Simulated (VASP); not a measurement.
A run of VASP 6.6.1 is set up as follows.

File POSCAR:

```
BN
1.0
    2.5439500013      0.0000000000      0.0000000000
   -1.2719750007      2.2031253271      0.0000000000
    0.0000000000      0.0000000000      4.2078153363
B N
2 2
Direct
    0.3333333333      0.6666666667      0.0002034648
    0.6666666667      0.3333333333      0.5002034648
    0.3333333333      0.6666666667      0.3747965352
    0.6666666667      0.3333333333      0.8747965352
```

The input INCAR.step1:

```
SYSTEM = BN
  PREC = Accurate
  ENCUT = 500
  EDIFF = 1E-8
  ISMEAR = 0
  SIGMA = 0.01
  LREAL = .False.
  LASPH = .True.
  NELM = 60
  ALGO = Normal
  LWAVE = .True.
  LCHARG = .False.
  METAGGA = R2SCAN
  LMIXTAU = .True.
```

INCAR.step2

```
SYSTEM = BN
  PREC = Accurate
  ENCUT = 500
  EDIFF = 1E-8
  ISMEAR = 0
  SIGMA = 0.01
  LREAL = .False.
  LASPH = .True.
  NELM = 1
  ALGO = Exact
  LWAVE = .True.
  LCHARG = .False.
  METAGGA = R2SCAN
  LMIXTAU = .True.
  NBANDS = 38
  LOPTICS = .True.
  ISTART = 1
```

The input INCAR.step3:

```
SYSTEM = BN
  PREC = Accurate
  ENCUT = 500
  EDIFF = 1E-8
  ISMEAR = 0
  SIGMA = 0.01
  LREAL = .False.
  LASPH = .True.
  ALGO = EVGW0
  LWAVE = .False.
  LCHARG = .False.
  METAGGA = R2SCAN
  LMIXTAU = .True.
  NELMGW = 1
  NBANDS = 38
  ENCUTGW = 60.0
  NOMEGA = 48
  PRECFOCK = Fast
  ISTART = 1
  NBANDSGW = 16
```

File KPOINTS:

```
regular mesh
0
Gamma
  6 6 2
  0 0 0
```

Potentials or basis: VASP PAW PBE potentials, release 64 (B_GW, N_GW).

The run is started by

```console
$ cat potpaw_PBE.64/B_GW/POTCAR potpaw_PBE.64/N_GW/POTCAR > POTCAR
$ cp INCAR.step1 INCAR
$ mpirun -np 1 vasp_std > vasp.out
$ cp INCAR.step2 INCAR
$ mpirun -np 1 vasp_std > vasp.out
$ cp INCAR.step3 INCAR
$ mpirun -np 1 vasp_std > vasp.out
```

(1) Predict the quasiparticle gap.

(2) What does it give for the least direct quasiparticle gap?

(3) Predict the band gap on the k mesh, mean-field level.

Answers

(1) 6.52 eV.

(2) 10.26 eV.

(3) 5.73 eV, indirect (least direct gap 9.00 eV).

Caveat: the k points lie up to 0.75 Å⁻¹ apart; bands, screening cutoff and mesh are small and nothing is extrapolated, so the quasiparticle values aren't converged.

Time and hardware: the VASP run behind this (4 atoms in its input) took 3 min on one MPI rank of Intel Xeon 8259CL. The host was shared, so the time is rough.
